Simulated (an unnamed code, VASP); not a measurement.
## NbC: VASP beside the unnamed code

INCAR

```
SYSTEM = NbC
  PREC = Accurate
  ENCUT = 600
  EDIFF = 1E-6
  ISMEAR = -1
  SIGMA = 0.15
  LREAL = .FALSE.
  LASPH = .TRUE.
  NELM = 120
  ALGO = Normal
  ISIF = 2
  LWAVE = .FALSE.
  LCHARG = .FALSE.
  GGA = PS
  NBANDS = 16
  GGA_COMPAT = .FALSE.
```

File KPOINTS:

```
regular mesh
0
G
  11 11 11
  0 0 0
```

File POSCAR:

```
NbC
1.0
    0.0000000000      2.2345500000      2.2345500000
    2.2345500000      0.0000000000      2.2345500000
    2.2345500000      2.2345500000      0.0000000000
Nb C
1 1
Direct
    0.0000000000      0.0000000000      0.0000000000
    0.5000000000      0.5000000000      0.5000000000
```

Input for the unnamed code:

```yaml
crystal:
  lattice:
    bravais: fcc
    a: 4.4691
  space_group: 225
  atoms:
    - { symbol: Nb, position: [0.0, 0.0, 0.0] }
    - { symbol: C, position: [0.5, 0.0, 0.0] }
  reduce_to_primitive: true
basis:
  ecutwfc: 500.0
kpoints:
  mp_grid:
    grid: [11, 11, 11]
hamiltonian:
  xc: pbesol
scf:
  occupations:
    method: fermi_dirac
    width: 0.15
output:
  forces: true
  stress: true
```

Alike in both runs: task single point; functional PBEsol; k mesh 11 × 11 × 11; occupations fermi-dirac, width 0.15 eV; no spin polarisation.

```csv
,VASP,unnamed code
version,VASP 6.6.1,unnamed code
potentials or method,"VASP PAW PBE potentials, release 64 (Nb_sv, C), cutoff 600 eV","plane waves, PAW"
valence electrons in the cell,17,17
```

```tsv
	VASP	unnamed code	unnamed code less VASP
pressure (GPa)	-4.4	-3.8	+0.53
```

VASP's potentials were made for PBE, not for PBEsol.
